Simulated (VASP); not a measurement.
# Al3Ni2 (P3m1) in VASP: single point with PBEsol

Aim: the single point of Al3Ni2 with PBEsol.

Program: VASP 6.6.1. These are calculated values, not measurements. Logs are shortened: lines on timing, memory, paths and dates and some standing lists are left out, and cuts for length are marked.

## (1) The cell of the first run

Symmetry: P3m1, No. 156, trigonal system. The conventional cell has a = 4.003 Å, b = 4.003 Å, c = 12.719 Å, α = 90.00°, β = 90.00°, γ = 120.00°. Al (site symmetry 3m) has 6 Ni at 2.42 Å and 6 Al at 2.88 Å within 3.2 Å. Al (site symmetry 3m) has 6 Ni at 2.42 Å and 3 Al at 2.88 Å within 3.2 Å. Al (site symmetry 3m) has 1 Ni at 2.44 Å and 3 Al at 2.72 Å within 3.2 Å. Within 3.2 Å of Al (site symmetry 3m) lie 5 Ni at 2.42 to 2.52 Å and 6 Al at 2.72 to 2.88 Å. Al (site symmetry 3m) has 4 Ni at 2.42 to 2.52 Å and 6 Al at 2.72 to 2.88 Å within 3.2 Å. Al (site symmetry 3m) has 5 Ni at 2.42 to 2.52 Å and 6 Al at 2.72 to 2.88 Å within 3.2 Å. Within 3.2 Å of Ni (site symmetry 3m) lie 8 Al at 2.42 to 2.52 Å and 3 Ni at 2.71 Å. Within 3.2 Å of Ni (site symmetry 3m) lie 7 Al at 2.42 to 2.52 Å and 3 Ni at 2.71 Å.

## (2) Single point, PBEsol (the distance across one plane changed)

The input, INCAR:

```
PREC = Accurate ; ENCUT = 600
EDIFF = 1E-6 ; ISMEAR = 0
SIGMA = 0.15 ; LREAL = F
LASPH = T ; NELM = 120
ALGO = Normal ; ISIF = 2
LWAVE = F ; LCHARG = F
GGA = PS ; NBANDS = 40
GGA_COMPAT = F
```

The input, KPOINTS:

```
regular mesh
0
Gamma
  13 13 5
```

The input, POSCAR:

```
Al3Ni2
1.0
   -4.0031396380      0.0000000000      0.0000000000
   -2.0015698190     -3.4668206214      0.0000000000
    0.0000000000      0.0000000000     12.7189292231
Al Ni
6 4
Direct
    0.0000000000      0.0000000000      0.4771616578
    0.0000000000      0.0000000000      0.0950961139
    0.3333333333      0.3333333333      0.7246571859
    0.3333333333      0.3333333333      0.3425916420
    0.6666666667      0.6666666667      0.6117316735
    0.6666666667      0.6666666667      0.2296661296
    0.3333333333      0.3333333333      0.5327792858
    0.3333333333      0.3333333333      0.1507137419
    0.6666666667      0.6666666667      0.0394784859
    0.6666666667      0.6666666667      0.4215440298
```

Potentials or basis: VASP PAW PBE potentials, release 64 (Al, Ni).

Command:

```bash
> cat potpaw_PBE.64/Al/POTCAR potpaw_PBE.64/Ni/POTCAR > POTCAR
> mpirun -np 1 vasp_std > vasp.out
```

OUTCAR:

```text
PREC = Accurate
   ENCUT = 600
   EDIFF = 1E-6
   ISMEAR = 0
   LREAL = F
   LASPH = T
   NELM = 120
   ISIF = 2
   GGA = PS

 ion  position               nearest neighbor table
   1  0.000  0.000  0.477-   7 2.42  10 2.42   7 2.42  10 2.42   7 2.42  10 2.42   5 2.88   5 2.88
                             5 2.88   4 2.88   4 2.88   4 2.88
   2  0.000  0.000  0.095-   8 2.42   9 2.42   9 2.42   8 2.42   9 2.42   8 2.42   6 2.88   6 2.88
                             6 2.88
   3  0.333  0.333  0.725-   7 2.44   5 2.72   5 2.72   5 2.72
   4  0.333  0.333  0.343-   7 2.42   8 2.44  10 2.52  10 2.52  10 2.52   6 2.72   6 2.72   6 2.72
                             1 2.88   1 2.88   1 2.88
   5  0.667  0.667  0.612-  10 2.42   7 2.52   7 2.52   7 2.52   3 2.72   3 2.72   3 2.72   1 2.88
                             1 2.88   1 2.88
   6  0.667  0.667  0.230-   9 2.42  10 2.44   8 2.52   8 2.52   8 2.52   4 2.72   4 2.72   4 2.72
                             2 2.88   2 2.88   2 2.88
   7  0.333  0.333  0.533-   1 2.42   1 2.42   1 2.42   4 2.42   3 2.44   5 2.52   5 2.52   5 2.52
                            10 2.71  10 2.71  10 2.71
   8  0.333  0.333  0.151-   2 2.42   2 2.42   2 2.42   4 2.44   6 2.52   6 2.52   6 2.52   9 2.71
                             9 2.71   9 2.71
   9  0.667  0.667  0.039-   2 2.42   2 2.42   2 2.42   6 2.42   8 2.71   8 2.71   8 2.71
  10  0.667  0.667  0.422-   1 2.42   1 2.42   1 2.42   5 2.42   6 2.44   4 2.52   4 2.52   4 2.52
                             7 2.71   7 2.71   7 2.71

  LATTYP: Found a hexagonal cell.
 ALAT       =     4.0031396380
 C/A-ratio  =     3.1772384611

  Lattice vectors:

 A1 = (   2.0015698190,   3.4668206214,   0.0000000000)
 A2 = (  -4.0031396380,   0.0000000000,   0.0000000000)
 A3 = (   0.0000000000,   0.0000000000,  12.7189292231)

Analysis of symmetry for initial positions (statically):
=====================================================================
 Subroutine PRICEL returns:
 Original cell was already a primitive cell.

 Routine SETGRP: Setting up the symmetry group for a
 hexagonal supercell.

 Subroutine GETGRP returns: Found  6 space group operations
 (whereof  6 operations were pure point group operations)
 out of a pool of 24 trial point group operations.

The static configuration has the point symmetry C_3v.

Analysis of symmetry for dynamics (positions and initial velocities):
=====================================================================
 Subroutine PRICEL returns:
 Original cell was already a primitive cell.

 Routine SETGRP: Setting up the symmetry group for a
 hexagonal supercell.

 Subroutine GETGRP returns: Found  6 space group operations
 (whereof  6 operations were pure point group operations)
[... 126 lines left out ...]
   POTIM  = 0.5000    time-step for ionic-motion
   TEBEG  =    0.0;   TEEND  =   0.0 temperature during run
   PSTRESS=    0.0 pullay stress
   NELECT =      58.0000    total number of electrons
   NUPDOWN=      -1.0000    fix difference up-down
   EMIN   =  10.00;   EMAX   =-10.00  energy-range for DOS
   EFERMI =   0.00;   METHOD = LEGACY
   ISMEAR =     0;   SIGMA  =   0.15  broadening in eV -4-tet -1-fermi 0-gaus
   EFERMI_NEDOS =   21; number of points for ismear=-14 and -15
   IALGO  =     38    algorithm
   IMIX   =      4    mixing-type and parameters
     AMIX     =   0.40;   BMIX     =  1.00
     AMIX_MAG =   1.60;   BMIX_MAG =  1.00
  volume/ion in A,a.u.               =      17.65       119.12
  Fermi-wavevector in a.u.,A,eV,Ry     =   1.129683  2.134791 17.363534  1.276184
  Thomas-Fermi vector in A             =   2.266377
   LORBIT       =      0    0 simple, 1 ext, 2 COOP (PROOUT), +10 PAW based schemes
   GGA     = PS    functional components
   LHFCALC =     F    Hartree Fock is set to
   AEXX    =    0.0000 exact exchange contribution
   IVDW    =     0    specifies the selected vdW correction
   LEPSILON=     F    determine dielectric tensor
   LRPA    =     F    only Hartree local field effects (RPA)
 non-spin polarized calculation
 Gauss-broadening in eV      SIGMA  =   0.15
  energy-cutoff  :      600.00
  volume of cell :      176.52
 maximum number of plane-waves:      5922
   NGX = 15   NGY = 15   NGZ = 51

 number of electron      57.9999996 magnetization

 Free energy of the ion-electron system (eV)
  ---------------------------------------------------
  ext. energy  EPLUGINS =         0.00000000
  ---------------------------------------------------
  free energy    TOTEN  =       -50.79007083 eV

  energy without entropy =      -50.72505774  energy(sigma->0) =      -50.75756428

 E-fermi :   5.6186     XC(G=0):  -9.8526

 val. band max:        5.6178303943   @ k =   0.3846   0.1538   0.2000
 cond. band min:       5.6186633474   @ k =   0.3846   0.1538   0.4000
 fundamental gap:      0.0008329531
 Fermi energy:         5.6186058220

 k-point     1 :       0.0000    0.0000    0.0000
  band No.  band energies     occupation
      1      -4.7140      2.00000
      2      -3.6024      2.00000
      3      -2.0407      2.00000
      4      -0.0970      2.00000
      5       1.1522      2.00000
      6       1.8914      2.00000
[... 1021 lines left out ...]
     39      10.5657      0.00000
     40      10.7127      0.00000

 [... further k-points ...]
[... 5 lines left out ...]
  --------------------------------------------------------------------------------------
  -------------------------------------------------------------------------------------
  Total       -2.5187135     -2.5187135     -3.3601693      0.0000000     -0.0000000      0.0000000
  in kB      -22.8616036    -22.8616036    -30.4992448      0.0000000     -0.0000000      0.0000000
  external PRESSURE =     -25.4074840 kB  Pullay stress =       0.0000000 kB

 VOLUME and BASIS-vectors are now :
 -----------------------------------------------------------------------------
  energy-cutoff  :      600.00
  volume of cell :      176.52
      direct lattice vectors                 reciprocal lattice vectors
    -4.003139638  0.000000000  0.000000000    -0.249803927  0.144224364  0.000000000
    -2.001569819 -3.466820621  0.000000000     0.000000000 -0.288448728  0.000000000
     0.000000000  0.000000000 12.718929223     0.000000000  0.000000000  0.078622971

 POSITION                                       TOTAL-FORCE (eV/Angst)
 -----------------------------------------------------------------------------------
      0.00000      0.00000      6.06899        -0.000000      0.000000     -0.054013
      0.00000      0.00000      1.20952        -0.000000      0.000000     -0.323583
     -2.00157     -1.15561      9.21686        -0.000000      0.000000      0.103888
     -2.00157     -1.15561      4.35740        -0.000000     -0.000000     -0.107231
     -4.00314     -2.31121      7.78057        -0.000000     -0.000000      0.013644
     -4.00314     -2.31121      2.92111        -0.000000     -0.000000     -0.285903
     -2.00157     -1.15561      6.77638         0.000000      0.000000      0.258815
     -2.00157     -1.15561      1.91692        -0.000000      0.000000     -0.320226
     -4.00314     -2.31121      0.50212         0.000000      0.000000      0.715383
     -4.00314     -2.31121      5.36159        -0.000000      0.000000     -0.000774
 -----------------------------------------------------------------------------------
    total drift:                               -0.000000     -0.000000     -0.006968

  FREE ENERGIE OF THE ION-ELECTRON SYSTEM (eV)
  ---------------------------------------------------
  free  energy   TOTEN  =       -50.7900708283 eV

  energy  without entropy=      -50.7250577407  energy(sigma->0) =      -50.75756428
```

OSZICAR:

```text
N       E                     dE             d eps       ncg     rms          rms(c)
[... 12 lines left out ...]
DAV:  13    -0.508001137226E+02    0.34167E-01   -0.82854E-02 11768   0.517E+00    0.139E+00
DAV:  14    -0.507973759107E+02    0.27378E-02   -0.42314E-02 10096   0.503E+00    0.108E+00
DAV:  15    -0.507920804974E+02    0.52954E-02   -0.10264E-02  9144   0.246E+00    0.640E-01
DAV:  16    -0.507910460248E+02    0.10345E-02   -0.28109E-03 10720   0.442E-01    0.409E-01
DAV:  17    -0.507902506755E+02    0.79535E-03   -0.18605E-03 11072   0.645E-01    0.187E-01
DAV:  18    -0.507900654929E+02    0.18518E-03   -0.70711E-04 11624   0.306E-01    0.534E-02
DAV:  19    -0.507900713280E+02   -0.58350E-05   -0.10366E-04  8576   0.107E-01    0.397E-02
DAV:  20    -0.507900708283E+02    0.49961E-06   -0.21086E-06  5664   0.128E-02
   1 F= -.50790071E+02 E0= -.50757564E+02  d E =-.650131E-01
```

stdout:

```text
POSCAR found type information on POSCAR AlNi
 POSCAR found :  2 types and      10 ions
 scaLAPACK will be used
 -----------------------------------------------------------------------------
|                                                                             |
|                                                                             |
|     You enforced a specific xc type in the INCAR file but a different       |
|     I HOPE YOU KNOW WHAT YOU ARE DOING!                                     |
|                                                                             |
 -----------------------------------------------------------------------------

 LDA part: xc-table for (Slater+PW92), standard interpolation
 POSCAR, INCAR and KPOINTS ok, starting setup
 FFT: planning ... GRIDC
 FFT: planning ... GRID_SOFT
 FFT: planning ... GRID
 WAVECAR not read
 entering main loop
```

Wall time 34 min (1 thread of Intel Xeon 8259CL, shared host); peak memory 0.74 GiB.

What came out:

```
Free energy            : -50.7901 eV
Pressure               : -2.5 GPa
Largest force          : 0.715 eV/Å
Band gap on the k mesh : zero (bands 29 and 30 overlap by 2.80 eV)
```

Forces on the atoms (eV/Å):
```
Al   0.000  0.000 -0.054
Al   0.000  0.000 -0.324
Al   0.000  0.000  0.104
Al   0.000  0.000 -0.107
Al   0.000  0.000  0.014
Al   0.000  0.000 -0.286
Ni   0.000  0.000  0.259
Ni   0.000  0.000 -0.320
Ni   0.000  0.000  0.715
Ni   0.000  0.000 -0.001
```

Caveat: the cell differs from its parent crystal (the distance across one plane changed); the PAW data sets were made with another functional, which shifts forces and pressure a little. Spin polarisation is off, so any magnetic state and its effect on volume and gap are missing.
